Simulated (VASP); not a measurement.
The system is S.

```xyz
1
Lattice="0.0000 2.0408 2.0408 2.0408 0.0000 2.0408 2.0408 2.0408 0.0000" Properties=species:S:1:pos:R:3 pbc="T T T"
S     0.0000    0.0000    0.0000
```

This isn't the form of S at room conditions, which is orthorhombic, of S8 rings.

| Property | Result |
| --- | --- |
| Program | VASP 6.6.1 |
| Task | relaxation of cell and atoms |
| Functional | PBE |
| Potentials or basis | VASP PAW PBE potentials, release 64 (S) |
| Cutoff | 500 eV |
| k mesh | 16 × 16 × 16 |
| Occupations | fermi-dirac, width 0.08 eV |
| Spin | no spin polarisation |

At the start: pressure -4.8 GPa; volume 17.00 Å³/atom.

Where does the relaxation end?

Over 3 steps the energy falls by 18.5 meV/atom and the volume is 15.85 Å³/atom (-6.8 %); space group Fm-3m (No. 225, to 0.1 Å) before and after.

The path:
```csv
step,energy change (eV),largest force (eV/Å),pressure (GPa),volume (Å³)
1,0.0000,0.0000,-4.83,17.00
2,-0.0184,0.0000,0.41,15.77
3,-0.0185,0.0000,0.01,15.85
```

Final structure:
```
S
1.0
     0.00000    1.99359    1.99359
     1.99359    0.00000    1.99359
     1.99359    1.99359    0.00000
S
1
Direct
  0.00000 0.00000 0.00000
```

Timing: the PBE cell relaxation behind this took 21 s (wall time) on one MPI rank of Intel Xeon (Emerald Rapids). The command was `mpirun -np 1 vasp_std > vasp.out`. The host was shared, so the time is rough.
